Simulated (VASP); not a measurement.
Input of a VASP 6.6.1 run:

Contents of INCAR:

```
SYSTEM = Mg9O8
  PREC = Accurate
  ENCUT = 520
  EDIFF = 1E-6
  ISMEAR = 0
  SIGMA = 0.02
  LREAL = .FALSE.
  LASPH = .TRUE.
  NELM = 120
  ALGO = Normal
  ISIF = 2
  LWAVE = .FALSE.
  LCHARG = .FALSE.
  GGA = PE
  IVDW = 12
  NBANDS = 47
  GGA_COMPAT = .FALSE.
```

The input KPOINTS:

```
Automatic mesh
0
G
  2 2 2
  0 0 0
```

POSCAR

```
Mg9O8
1.0
    0.0000000000      3.8760000000      3.8760000000
    3.8760000000      0.0000000000      3.8760000000
    3.8760000000      3.8760000000      0.0000000000
Mg O
9 8
Direct
    0.0164534314     -0.0336048762      0.0298471362
    0.0128446852     -0.0075350877      0.4947536120
    0.0058844169      0.4971202270      0.0035113519
   -0.1189681373      0.5153347523      0.4826211300
    0.5207636739      0.0254158927     -0.0290575335
    0.5097653509     -0.0067300052      0.4990857843
    0.5034269866      0.5014267286      0.0042383901
    0.5327874097      0.4927056244      0.5028913829
    0.1950789474      0.5173108875      0.4796217750
    0.2520670795      0.2429638803      0.2628686791
    0.2574638803      0.2145719814      0.7817696078
    0.3238468782      0.7882999226      0.2079444014
    0.2664699432      0.7359057018      0.7423793860
    0.7488014706      0.2536126161      0.2599155057
    0.7683037926      0.2251458978      0.7710633385
    0.7222738648      0.7785323787      0.2176920795
    0.7614950980      0.7334752322      0.7536571207
```

Potentials or basis: VASP PAW PBE potentials, release 64 (Mg, O).

Command:

```sh
$ cat potpaw_PBE.64/Mg/POTCAR potpaw_PBE.64/O/POTCAR > POTCAR
$ mpirun -np 1 vasp_std > vasp.out
```

(1) Estimate the band gap on the k mesh.

(2) Predict the largest force.

(3) Estimate the pressure.

(4) Estimate the dispersion energy per atom.

Answers

(1) zero (bands 33 and 34 overlap by 0.35 eV).

(2) 0.876 eV/Å.

(3) 132.2 GPa.

(4) -0.430 eV.

Caveat: the k points lie up to 0.70 Å⁻¹ apart; atoms lie so close that the PAW spheres overlap strongly, which falsifies energies and pressures.

Timing: the PBE+D3(BJ) single point behind this (17 atoms in its input) took 85 s (wall time) on one MPI rank of Intel Xeon 8481C. The host was shared with other jobs.
